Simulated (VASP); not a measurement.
Set up this calculation in VASP 6.6.1, as the native input.

* Task: single point
* Functional: PBE
* Potentials or basis: VASP PAW PBE potentials, release 64 (Ga_d, Sn_d, O)
* Cutoff: 600 eV
* k mesh: 3 × 3 × 2
* Occupations: gaussian, width 0.15 eV
* Spin: no spin polarisation
* Dipole correction: no
* Further INCAR settings: ALGO = Normal; EDIFF = 1e-06; NBANDS = 45

The structure of Ga2Sn2O3 lies in POSCAR:

```
Ga2Sn2O3
1.0
    4.1772780014      0.0000000000      0.0000000000
    0.0000000000      4.1772780014      0.0000000000
    0.0000000000      0.0000000000     10.3709591511
Ga Sn O
2 2 3
Direct
    0.5000000000      0.0000000000      0.0000000000
    0.0000000000      0.5000000000      0.0000000000
    0.0000000000      0.0000000000      0.3166263248
    0.0000000000      0.0000000000      0.6833736752
    0.5000000000      0.5000000000      0.5000000000
    0.0000000000      0.0000000000      0.0000000000
    0.0000000000      0.0000000000      0.5000000000
```

The cell was generated, and may not be a known phase.

One way to write it, as run:

INCAR

```
SYSTEM = Ga2Sn2O3
PREC     = Accurate       ! precision mode
ENCUT    = 600            ! plane-wave cutoff, eV
EDIFF    = 1E-6           ! SCF threshold, eV
ISMEAR   = 0              ! smearing method
SIGMA    = 0.15           ! smearing width, eV
LREAL    = .False.        ! projectors in reciprocal space
LASPH    = .True.         ! aspherical terms in the spheres
NELM     = 120            ! most SCF steps
ALGO     = Normal         ! electronic algorithm
ISIF     = 2              ! what is computed and relaxed
LWAVE    = .False.        ! write WAVECAR
LCHARG   = .False.        ! write CHGCAR
GGA      = PE             ! functional
NBANDS   = 45             ! bands
GGA_COMPAT= .False.
```

KPOINTS

```
regular mesh
0
Gamma
  3 3 2
  0 0 0
```

Potentials or basis: VASP PAW PBE potentials, release 64 (Ga_d, Sn_d, O).

Run with:

```sh
$ cat potpaw_PBE.64/Ga_d/POTCAR potpaw_PBE.64/Sn_d/POTCAR potpaw_PBE.64/O/POTCAR > POTCAR
$ mpirun -np 1 vasp_std > vasp.out
```

It gave:

| Property | Result |
| --- | --- |
| Pressure | 0.2 GPa |
| Largest force | 0.099 eV/Å |
| Band gap on the k mesh | zero (bands 36 and 37 overlap by 0.04 eV) |

Caveat: the k points lie up to 0.50 Å⁻¹ apart; spin-orbit coupling is left out, which moves the levels of the heavy elements.

It took 80 s on 1 thread of Intel Xeon 8481C, on a shared host, peak memory 0.35 GiB.
